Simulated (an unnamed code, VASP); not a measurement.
## SnBrCl3: VASP beside the unnamed code

The input INCAR:

```
  PREC = Accurate
  ENCUT = 520
  EDIFF = 1E-7
  ISMEAR = 0
  SIGMA = 0.1
  LREAL = F
  LASPH = T
  NELM = 60
  ALGO = Normal
  ISIF = 2
  LWAVE = F
  LCHARG = F
  GGA = PE
  NBANDS = 29
```

File KPOINTS:

```
regular mesh
0
Gamma
  4 4 4
```

File POSCAR:

```
SnBrCl3
1.0
    4.8173188100      0.0000000000      0.0000000000
    0.0000000000      4.8173188100      0.0000000000
    0.0000000000      0.0000000000      6.3423505000
Sn Br Cl
1 1 3
Direct
    0.5000000000      0.5000000000      0.6952151100
    0.0000000000      0.0000000000      0.9733234000
    0.5000000000      0.0000000000      0.1952777100
    0.0000000000      0.5000000000      0.1952777100
    0.0000000000      0.0000000000      0.5491080900
```

Input for the unnamed code:

```yaml
crystal:
  lattice:
    - [4.81731881, 0.0, 0.0]
    - [0.0, 4.81731881, 0.0]
    - [0.0, 0.0, 6.3423505]
  atoms:
    - { symbol: Sn, position: [0.5, 0.5, 0.69521511] }
    - { symbol: Br, position: [0.0, 0.0, 0.9733234] }
    - { symbol: Cl, position: [0.5, 0.0, 0.19527771] }
    - { symbol: Cl, position: [0.0, 0.5, 0.19527771] }
    - { symbol: Cl, position: [0.0, 0.0, 0.54910809] }
basis:
  ecutwfc: 420
kpoints:
  mp_grid: { grid: [4, 4, 4] }
hamiltonian:
  xc: pbe
scf:
  occupations: { method: gaussian, width: 0.1 }
  lower_state_search: "off"
output:
  forces: true
  stress: true
  eigenvalues: true
```

Change from the starting cell: species swapped into the LaSiPt3 type (P4mm, No. 99).

Alike in both runs: task single point; functional PBE; k mesh 4 × 4 × 4; occupations gaussian, width 0.1 eV; no spin polarisation.

```csv
,VASP,unnamed code
version,VASP 6.6.1,unnamed code
potentials or method,"VASP PAW PBE potentials, release 64 (Sn_d, Br, Cl)","scalar-relativistic, plane waves, PAW"
plane-wave cutoff (eV),520,420
valence electrons in the cell,42,42
```

|  | VASP | unnamed code | unnamed code less VASP |
| --- | --- | --- | --- |
| gap on the k mesh at the Fermi level (eV) | none | none | - |
| pressure (GPa) | -0.2 | -0.1 | +0.06 |
| traceless stress, the component that is largest in VASP (GPa) | 0.18 | 0.18 | -0.001 |
| rms of the force components (eV/Å) | 0.199 | 0.199 | +0.0001 |

Atom by atom the forces differ by 0.001 eV/Å (rms over components). A gap of «none» marks a metal or a gap that the smearing closes.

Time and hardware:

|  | VASP | unnamed code |
| --- | --- | --- |
| wall time | not given | 5 s |
| run on | 1 core | 1 thread |
| processor | Intel Xeon Platinum 8488C (Sapphire Rapids) | Intel Xeon Platinum 8488C (Sapphire Rapids) |
| launch command | `mpirun -np 1 vasp_std > vasp.out` | `dft run input.yaml --threads 1 --pin off --max-ram 2560MiB --backend cpu --events-out ev --progress --plain --runs-dir out` |

Each time is that of a single run on a shared host, so it is rough. A run may also have computed things that aren't shown. The unnamed code was a development build.
